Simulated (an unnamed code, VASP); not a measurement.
Two plane-wave programs on Be2H3

```
Be H
1.0
     3.84956   -0.49745   -0.05128
    -2.33638    2.15505   -0.02203
    -0.10847   -0.10687    6.40808
Be H
2 3
Direct
  0.01879 0.71985 0.11454
  0.97530 0.17337 0.84828
  0.01055 0.21115 0.06724
  0.45346 0.65194 0.71234
  0.54191 0.24369 0.25760
```

Change from the starting cell: A-type sesquioxide type (P-3m1, No. 164); cell x1, atoms moved at random (sigma 0.05 Å) and cell strained at random (1.5 %), then relaxed without symmetry.

Alike in both runs: functional PBE; k mesh 12 × 12 × 4; occupations gaussian, width 0.1 eV; no spin polarisation.

The unnamed code relaxed the structure, and its values are those at the end. VASP's run is a single point on that final structure, the one shown.

```csv
,VASP,unnamed code
version,VASP 6.6.1,unnamed code
potentials or method,"VASP PAW PBE potentials, release 64 (Be, H)","scalar-relativistic, plane waves, PAW"
plane-wave cutoff (eV),520,420
valence electrons in the cell,7,7
```

VASP gave:

- gap on the k mesh at the Fermi level (eV): none
- pressure (GPa): -0.1
- rms of the force components (eV/Å): 0.004

Question: Estimate the unnamed code's values.

Answer: gap on the k mesh at the Fermi level (eV): none; pressure (GPa): 0.0; rms of the force components (eV/Å): 0.003.

A gap of «none» marks a metal or a gap that the smearing closes.

Cost of the runs:

|  | unnamed code | VASP |
| --- | --- | --- |
| wall time | 162 s | not given |
| run on | 1 thread | 1 core |
| processor | Intel Xeon 6975P-C (Granite Rapids) | virtual AMD Turin |
| launch command | `dft run input.yaml --threads 1 --pin off --max-ram 2560MiB --backend cpu --events-out ev --progress --plain --runs-dir out` | `mpirun -np 1 vasp_std > vasp.out` |

Each time is that of a single run on a shared host, so it is rough. The unnamed code's time covers its whole relaxation, of 34 steps. The unnamed code was a development build.
